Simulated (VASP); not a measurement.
# TiPt3 (Pm-3m) in VASP: single point with PBE

Aim: the single point of TiPt3 with PBE.

Everything below comes from runs of VASP 6.6.1. Logs are shortened: lines on timing, memory, paths and dates and some standing lists are left out, and cuts for length are marked.

### 1 The cell of the first run

The structure is cubic, space group Pm-3m (No. 221). The conventional cell has a = 3.948 Å, b = 3.948 Å, c = 3.948 Å, α = 90.00°, β = 90.00°, γ = 90.00°. Ti (site symmetry m-3m) has 12 Pt at 2.79 Å within 3.7 Å. Within 3.7 Å of Pt (site symmetry 4/mmm) lie 4 Ti at 2.79 Å and 8 Pt at 2.79 Å.

### 2 Single point, PBE

Input file INCAR:

```
SYSTEM = TiPt3
PREC     = Accurate       ! precision mode
ENCUT    = 500            ! plane-wave cutoff, eV
EDIFF    = 1E-6           ! SCF threshold, eV
ISMEAR   = 0              ! smearing method
SIGMA    = 0.1            ! smearing width, eV
LREAL    = .FALSE.        ! projectors in reciprocal space
LASPH    = .TRUE.         ! aspherical terms in the spheres
NELM     = 120            ! most SCF steps
ALGO     = Normal         ! electronic algorithm
ISIF     = 2              ! what is computed and relaxed
LWAVE    = .FALSE.        ! write WAVECAR
LCHARG   = .FALSE.        ! write CHGCAR
GGA      = PE             ! functional
NBANDS   = 29             ! bands
GGA_COMPAT= .FALSE.
```

Input file KPOINTS:

```
Automatic mesh
0
G
  4 4 4
  0 0 0
```

Input file POSCAR:

```
TiPt3
1.0
    3.9476364060      0.0000000000      0.0000000000
    0.0000000000      3.9476364060      0.0000000000
    0.0000000000      0.0000000000      3.9476364060
Ti Pt
1 3
Direct
    0.0000000000      0.0000000000      0.0000000000
    0.5000000000      0.5000000000      0.0000000000
    0.5000000000      0.0000000000      0.5000000000
    0.0000000000      0.5000000000      0.5000000000
```

Potentials or basis: VASP PAW PBE potentials, release 64 (Ti_sv, Pt).

Launch:

```sh
$ cat potpaw_PBE.64/Ti_sv/POTCAR potpaw_PBE.64/Pt/POTCAR > POTCAR
$ mpirun -np 1 vasp_std > vasp.out
```

OUTCAR:

```text
SYSTEM = TiPt3
   PREC = Accurate
   ENCUT = 500
   EDIFF = 1E-6
   ISMEAR = 0
   LREAL = .FALSE.
   LASPH = .TRUE.
   NELM = 120
   ISIF = 2
   GGA = PE

 ion  position               nearest neighbor table
   1  0.000  0.000  0.000-   2 2.79   3 2.79   4 2.79   3 2.79   4 2.79   2 2.79   4 2.79   4 2.79
                             2 2.79   3 2.79   3 2.79   2 2.79
   2  0.500  0.500  0.000-   1 2.79   3 2.79   4 2.79   3 2.79   4 2.79   1 2.79   3 2.79   3 2.79
                             1 2.79   4 2.79   4 2.79   1 2.79
   3  0.500  0.000  0.500-   1 2.79   2 2.79   4 2.79   1 2.79   2 2.79   2 2.79   4 2.79   2 2.79
                             1 2.79   4 2.79   1 2.79   4 2.79
   4  0.000  0.500  0.500-   1 2.79   2 2.79   3 2.79   1 2.79   2 2.79   1 2.79   3 2.79   1 2.79
                             2 2.79   3 2.79   2 2.79   3 2.79

  LATTYP: Found a simple cubic cell.
 ALAT       =     3.9476364060

  Lattice vectors:

 A1 = (   3.9476364060,   0.0000000000,   0.0000000000)
 A2 = (   0.0000000000,   3.9476364060,   0.0000000000)
 A3 = (   0.0000000000,   0.0000000000,   3.9476364060)

Analysis of symmetry for initial positions (statically):
=====================================================================
 Subroutine PRICEL returns:
 Original cell was already a primitive cell.

 Routine SETGRP: Setting up the symmetry group for a
 simple cubic supercell.

 Subroutine GETGRP returns: Found 48 space group operations
 (whereof 48 operations were pure point group operations)
 out of a pool of 48 trial point group operations.

The static configuration has the point symmetry O_h .

Analysis of symmetry for dynamics (positions and initial velocities):
=====================================================================
 Subroutine PRICEL returns:
 Original cell was already a primitive cell.

 Routine SETGRP: Setting up the symmetry group for a
 simple cubic supercell.

 Subroutine GETGRP returns: Found 48 space group operations
 (whereof 48 operations were pure point group operations)
 out of a pool of 48 trial point group operations.

The dynamic configuration has the point symmetry O_h .

 Subroutine INISYM returns: Found 48 space group operations
 (whereof 48 operations are pure point group operations),
 and found     1 'primitive' translations

----------------------------------------------------------------------------------------

                                     Primitive cell

  volume of cell :      61.5193

  direct lattice vectors                    reciprocal lattice vectors
     3.947636406  0.000000000  0.000000000     0.253316136  0.000000000  0.000000000
     0.000000000  3.947636406  0.000000000     0.000000000  0.253316136  0.000000000
     0.000000000  0.000000000  3.947636406     0.000000000  0.000000000  0.253316136

  length of vectors
     3.947636406  3.947636406  3.947636406     0.253316136  0.253316136  0.253316136

  position of ions in fractional coordinates (direct lattice)
     0.000000000  0.000000000  0.000000000
     0.500000000  0.500000000  0.000000000
     0.500000000  0.000000000  0.500000000
     0.000000000  0.500000000  0.500000000

  ion indices of the primitive-cell ions
   primitive index   ion index
                 1           1
                 2           2
                 3           3
                 4           4

----------------------------------------------------------------------------------------

 KPOINTS: Automatic mesh

Automatic generation of k-mesh.
 Grid dimensions read from file:
 generate k-points for:    4    4    4

 Generating k-lattice:

  Cartesian coordinates                     Fractional coordinates (reciprocal lattice)
     0.063329034  0.000000000  0.000000000     0.250000000  0.000000000  0.000000000
     0.000000000  0.063329034  0.000000000     0.000000000  0.250000000  0.000000000
     0.000000000  0.000000000  0.063329034     0.000000000  0.000000000  0.250000000

  Length of vectors
     0.063329034  0.063329034  0.063329034

  Shift w.r.t. Gamma in fractional coordinates (k-lattice)
     0.000000000  0.000000000  0.000000000

 Subroutine IBZKPT returns following result:
 ===========================================

 Found     10 irreducible k-points:

 Following reciprocal coordinates:
            Coordinates               Weight
  0.000000  0.000000  0.000000      1.000000
  0.250000  0.000000  0.000000      6.000000
  0.500000  0.000000  0.000000      3.000000
  0.250000  0.250000  0.000000     12.000000
  0.500000  0.250000  0.000000     12.000000
  0.500000  0.500000  0.000000      3.000000
  0.250000  0.250000  0.250000      8.000000
  0.500000  0.250000  0.250000     12.000000
  0.500000  0.500000  0.250000      6.000000
  0.500000  0.500000  0.500000      1.000000
   k-points           NKPTS =     10   k-points in BZ     NKDIM =     10   number of bands    NBANDS=     29
   number of dos      NEDOS =    301   number of ions     NIONS =      4
   total plane-waves  NPLWV =  27000
   dimension x,y,z NGX =    30 NGY =   30 NGZ =   30
   dimension x,y,z NGXF=    60 NGYF=   60 NGZF=   60
   ions per type =               1   3
   NGX,Y,Z   is equivalent  to a cutoff of  12.63, 12.63, 12.63 a.u.
   NGXF,Y,Z  is equivalent  to a cutoff of  25.27, 25.27, 25.27 a.u.
 SYSTEM =  TiPt3
   PREC   = accura    normal or accurate (medium, high low for compatibility)
   ISTART =      0    job   : 0-new  1-cont  2-samecut
   ICHARG =      2    charge: 1-file 2-atom 10-const
   ISPIN  =      1    spin polarized calculation?
   LNONCOLLINEAR =      F non collinear calculations
   LSORBIT =      F    spin-orbit coupling
   LASPH  =      T    aspherical Exc in radial PAW
   ENCUT  =  500.0 eV  36.75 Ry    6.06 a.u.   7.20  7.20  7.20*2*pi/ulx,y,z
   NELM   =    120;   NELMIN=  2; NELMDL= -5     # of ELM steps
   EDIFF  = 0.1E-05   stopping-criterion for ELM
   LREAL  =      F    real-space projection
   EDIFFG = 0.1E-04   stopping-criterion for IOM
   NSW    =      0    number of steps for IOM
   IBRION =     -1    ionic relax: 0-MD 1-quasi-New 2-CG
   NFREE  =      0    steps in history (QN), initial steepest desc. (CG)
   ISIF   =      2    stress and relaxation
   ISYM   =      2    0-nonsym 1-usesym 2-fastsym
   POTIM  = 0.5000    time-step for ionic-motion
   TEBEG  =    0.0;   TEEND  =   0.0 temperature during run
   PSTRESS=    0.0 pullay stress
   NELECT =      42.0000    total number of electrons
   NUPDOWN=      -1.0000    fix difference up-down
   EMIN   =  10.00;   EMAX   =-10.00  energy-range for DOS
   EFERMI =   0.00;   METHOD = LEGACY
   ISMEAR =     0;   SIGMA  =   0.10  broadening in eV -4-tet -1-fermi 0-gaus
   EFERMI_NEDOS =   21; number of points for ismear=-14 and -15
   IALGO  =     38    algorithm
   IMIX   =      4    mixing-type and parameters
     AMIX     =   0.40;   BMIX     =  1.00
     AMIX_MAG =   1.60;   BMIX_MAG =  1.00
  volume/ion in A,a.u.               =      15.38       103.79
  Fermi-wavevector in a.u.,A,eV,Ry     =   1.441520  2.724078 28.272647  2.077981
  Thomas-Fermi vector in A             =   2.560143
   LORBIT       =      0    0 simple, 1 ext, 2 COOP (PROOUT), +10 PAW based schemes
   GGA     = PE    functional components
   LHFCALC =     F    Hartree Fock is set to
   AEXX    =    0.0000 exact exchange contribution
   IVDW    =     0    specifies the selected vdW correction
   LEPSILON=     F    determine dielectric tensor
   LRPA    =     F    only Hartree local field effects (RPA)
 non-spin polarized calculation
 Gauss-broadening in eV      SIGMA  =   0.10
  energy-cutoff  :      500.00
  volume of cell :       61.52
 maximum number of plane-waves:      1596
 NGX is ok and might be reduce to    30

 number of electron      42.0000003 magnetization

 Free energy of the ion-electron system (eV)
  ---------------------------------------------------
  ext. energy  EPLUGINS =         0.00000000
  ---------------------------------------------------
  free energy    TOTEN  =       -29.56268585 eV

  energy without entropy =      -29.55171707  energy(sigma->0) =      -29.55720146

 E-fermi :  11.1513     XC(G=0): -13.0613

 val. band max:       10.9993832157   @ k =   0.5000   0.0000   0.0000
 cond. band min:      11.1632097922   @ k =   0.0000   0.0000   0.0000
 fundamental gap:      0.1638265765
 Fermi energy:        11.1513458307

 k-point     1 :       0.0000    0.0000    0.0000
  band No.  band energies     occupation
      1     -47.0475      2.00000
      2     -23.2537      2.00000
      3     -23.2537      2.00000
      4     -23.2537      2.00000
      5       1.3312      2.00000
      6       4.1438      2.00000
[... 21 lines left out ...]
     28      13.0846      0.00000
     29      19.1746      0.00000

 k-point     2 :       0.2500    0.0000    0.0000
  band No.  band energies     occupation
      1     -47.0468      2.00000
      2     -23.2653      2.00000
      3     -23.2554      2.00000
      4     -23.2554      2.00000
      5       2.1026      2.00000
      6       4.5809      2.00000
[... 21 lines left out ...]
     28      15.7886      0.00000
     29      18.2707      0.00000

 k-point     3 :       0.5000    0.0000    0.0000
  band No.  band energies     occupation
      1     -47.0461      2.00000
      2     -23.2768      2.00000
      3     -23.2571      2.00000
      4     -23.2571      2.00000
      5       3.5049      2.00000
      6       4.5711      2.00000
[... 21 lines left out ...]
     28      18.7362      0.00000
     29      18.7362      0.00000

 k-point     4 :       0.2500    0.2500    0.0000
  band No.  band energies     occupation
      1     -47.0463      2.00000
      2     -23.2669      2.00000
      3     -23.2623      2.00000
      4     -23.2570      2.00000
      5       2.7921      2.00000
      6       5.0264      2.00000
[... 21 lines left out ...]
     28      17.1442      0.00000
     29      17.5111      0.00000

 k-point     5 :       0.5000    0.2500    0.0000
  band No.  band energies     occupation
      1     -47.0458      2.00000
      2     -23.2738      2.00000
      3     -23.2639      2.00000
      4     -23.2586      2.00000
      5       4.1280      2.00000
      6       4.8979      2.00000
[... 21 lines left out ...]
     28      15.8689      0.00000
     29      20.1268      0.00000

 k-point     6 :       0.5000    0.5000    0.0000
  band No.  band energies     occupation
      1     -47.0455      2.00000
      2     -23.2708      2.00000
      3     -23.2708      2.00000
      4     -23.2602      2.00000
      5       5.0994      2.00000
      6       5.0994      2.00000
[... 21 lines left out ...]
     28      14.2039      0.00000
     29      21.2337      0.00000

 k-point     7 :       0.2500    0.2500    0.2500
  band No.  band energies     occupation
      1     -47.0460      2.00000
      2     -23.2684      2.00000
      3     -23.2616      2.00000
      4     -23.2616      2.00000
      5       3.2524      2.00000
      6       5.1316      2.00000
[... 21 lines left out ...]
     28      14.6792      0.00000
     29      18.0744      0.00000

 k-point     8 :       0.5000    0.2500    0.2500
  band No.  band energies     occupation
      1     -47.0457      2.00000
      2     -23.2707      2.00000
      3     -23.2654      2.00000
      4     -23.2609      2.00000
      5       4.1295      2.00000
      6       4.6592      2.00000
[... 21 lines left out ...]
     28      15.4820      0.00000
     29      16.2151      0.00000

 k-point     9 :       0.5000    0.5000    0.2500
  band No.  band energies     occupation
      1     -47.0456      2.00000
      2     -23.2677      2.00000
      3     -23.2677      2.00000
      4     -23.2624      2.00000
      5       4.4669      2.00000
      6       4.4669      2.00000
[... 21 lines left out ...]
     28      13.6854      0.00000
     29      18.0449      0.00000

 k-point    10 :       0.5000    0.5000    0.5000
  band No.  band energies     occupation
      1     -47.0457      2.00000
      2     -23.2645      2.00000
      3     -23.2645      2.00000
      4     -23.2645      2.00000
      5       4.0639      2.00000
      6       4.0639      2.00000
[... 21 lines left out ...]
     28      12.6376      0.00000
     29      16.5090      0.00000

------------------------ aborting loop because EDIFF is reached ----------------------------------------

  FORCE on cell =-STRESS in cart. coord.  units (eV):
  Direction    XX          YY          ZZ          XY          YZ          ZX
  --------------------------------------------------------------------------------------
  -------------------------------------------------------------------------------------
  Total       -0.2226606     -0.2226606     -0.2226606      0.0000000      0.0000000      0.0000000
  in kB       -5.7988582     -5.7988582     -5.7988582      0.0000000      0.0000000      0.0000000
  external PRESSURE =      -5.7988582 kB  Pullay stress =       0.0000000 kB

 VOLUME and BASIS-vectors are now :
 -----------------------------------------------------------------------------
  energy-cutoff  :      500.00
  volume of cell :       61.52
      direct lattice vectors                 reciprocal lattice vectors
     3.947636406  0.000000000  0.000000000     0.253316136  0.000000000  0.000000000
     0.000000000  3.947636406  0.000000000     0.000000000  0.253316136  0.000000000
     0.000000000  0.000000000  3.947636406     0.000000000  0.000000000  0.253316136

 POSITION                                       TOTAL-FORCE (eV/Angst)
 -----------------------------------------------------------------------------------
      0.00000      0.00000      0.00000         0.000000      0.000000      0.000000
      1.97382      1.97382      0.00000         0.000000      0.000000      0.000000
      1.97382      0.00000      1.97382         0.000000      0.000000      0.000000
      0.00000      1.97382      1.97382         0.000000      0.000000      0.000000
 -----------------------------------------------------------------------------------
    total drift:                                0.000000      0.000000     -0.000000

  FREE ENERGIE OF THE ION-ELECTRON SYSTEM (eV)
  ---------------------------------------------------
  free  energy   TOTEN  =       -29.5626858515 eV

  energy  without entropy=      -29.5517170658  energy(sigma->0) =      -29.55720146
```

It took 23 s on 1 thread of Intel Xeon (Emerald Rapids), shared host; peak memory 0.17 GiB.

What came out:

| Item | Value |
| --- | --- |
| Free energy | -29.5627 eV |
| Pressure | -0.6 GPa |
| Band gap on the k mesh | zero (bands 21 and 22 overlap by 1.79 eV) |

Levels at points of the mesh, in eV from the Fermi level:
| k point | band 19 | band 20 | band 21 | band 22 | band 23 | band 24 |
| --- | --- | --- | --- | --- | --- | --- |
| (0.00, 0.00, 0.00) | 0.01 | 0.01 | 1.34 | 1.34 | 1.63 | 1.63 |
| (0.50, 0.00, 0.00) | -2.47 | -1.32 | -0.15 | -0.15 | 0.02 | 0.50 |
| (0.50, 0.50, 0.00) | -2.27 | -2.19 | -2.14 | 0.24 | 0.24 | 0.41 |
| (0.50, 0.50, 0.50) | -0.58 | -0.58 | -0.45 | -0.45 | -0.45 | 1.14 |

Caveat: the k points lie up to 0.40 Å⁻¹ apart, too coarse for converged energies and pressures of a metal; spin-orbit coupling is left out, which moves the levels of the heavy elements.

The gap in the log of VASP goes by the Fermi energy; the results here count the filled bands.